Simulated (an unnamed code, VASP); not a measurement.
One calculation of ZnCu, two programs

```
CELL_PARAMETERS angstrom
1.48804 -2.12128 0.00000
1.48804 2.12128 0.00000
0.00000 0.00000 4.14075
ATOMIC_POSITIONS crystal
Zn 0.50000 0.50000 0.50000
Cu 0.00000 0.00000 0.00000
```

Change from the starting cell: volume scaled by 1, PAW files.

Alike in both runs: task electric field gradients; functional PBEsol; k mesh 15 × 15 × 9; occupations fermi-dirac, width 0.05 eV; no spin polarisation.

|  | VASP | unnamed code |
| --- | --- | --- |
| version | VASP 6.6.1 | unnamed code |
| potentials or method | VASP PAW PBE potentials, release 64 (Zn, Cu) | PAW with the unnamed code's default frozen-core files, scalar-relativistic |
| plane-wave cutoff (eV) | 520 | 420 |
| valence electrons in the cell | 23 | 31 |

|  | VASP | unnamed code | unnamed code less VASP |
| --- | --- | --- | --- |
| pressure (GPa) | -5.9 | -6.5 | -0.62 |
| traceless stress, the component that is largest in VASP (GPa) | 1.07 | 1.06 | -0.002 |
| size of Vzz on the site where it differs most (V/Å²) | 14.4 | 18.2 | +3.83 |

VASP's potentials were made for PBE, not for PBEsol. The functional is the same, so the differences come from potentials, cutoffs and numerics. VASP's potentials hold 23 valence electrons a cell and the unnamed code's 31, so a difference there can come from the potentials and not from the codes.

How long it took:

|  | VASP | unnamed code |
| --- | --- | --- |
| wall time | not given | 10 s |
| run on | 1 core | 1 thread |
| processor | AMD EPYC 7R13 (Zen 3) | Intel Xeon Platinum 8488C (Sapphire Rapids) |
| launch command | `mpirun -np 1 vasp_std > vasp.out` | `dft run input.yaml --threads 1 --pin off --max-ram 2048MiB --backend cpu --events-out ev --progress --plain --runs-dir out` |

Each run was timed once on a host shared with other jobs, which can slow it. A time includes anything else that the run computed. The unnamed code was a development build.
